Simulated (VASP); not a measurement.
Wanted: the native input for a VASP 6.6.1 run.

| Quantity | Value |
| --- | --- |
| Task | single point |
| Functional | PBE |
| Potentials or basis | VASP PAW PBE potentials, release 64 (Fe) |
| Cutoff | 520 eV |
| k mesh | 9 × 9 × 13 |
| Occupations | fermi-dirac, width 0.1 eV |
| Spin | no spin polarisation |
| Dipole correction | no |
| Further INCAR settings | ALGO = Normal; EDIFF = 1e-06; NBANDS = 19 |

The structure of Fe lies in POSCAR:

```
Fe
1.0
    3.8588969482      0.0000000000      0.0000000000
   -1.9294484741      3.3419027877      0.0000000000
    0.0000000000      0.0000000000      2.4251153817
Fe
3
Direct
    1.0000000000      0.0000000000      0.0000000000
    0.3333333333      0.6666666667      0.5000000000
    0.6666666667      0.3333333333      0.5000000000
```

This isn't the form of Fe at room conditions, which is bcc.

One way to write it, as run:

INCAR

```
SYSTEM = Fe
ALGO = Normal ; EDIFF = 1E-6
ENCUT = 520 ; GGA = PE
ISIF = 2 ; ISMEAR = -1
LASPH = .TRUE. ; LCHARG = .FALSE.
LREAL = .FALSE. ; LWAVE = .FALSE.
NBANDS = 19 ; NELM = 100
PREC = Accurate ; SIGMA = 0.1
```

KPOINTS

```
k-points
0
G
  9 9 13
  0 0 0
```

Potentials or basis: VASP PAW PBE potentials, release 64 (Fe).

Launch:

```sh
$ cat potpaw_PBE.64/Fe/POTCAR > POTCAR
$ mpirun -np 1 vasp_std > vasp.out
```

Results of the run:

```yaml
Pressure: -0.5 GPa
Band_gap_on_the_k_mesh: zero (bands 12 and 13 overlap by 1.40 eV)
```

Caveat: the run has no spin polarisation.

It took 27 s on 1 thread of Intel(R) Xeon(R) 6975P-C (Granite Rapids), on a shared host, peak memory 0.16 GiB.
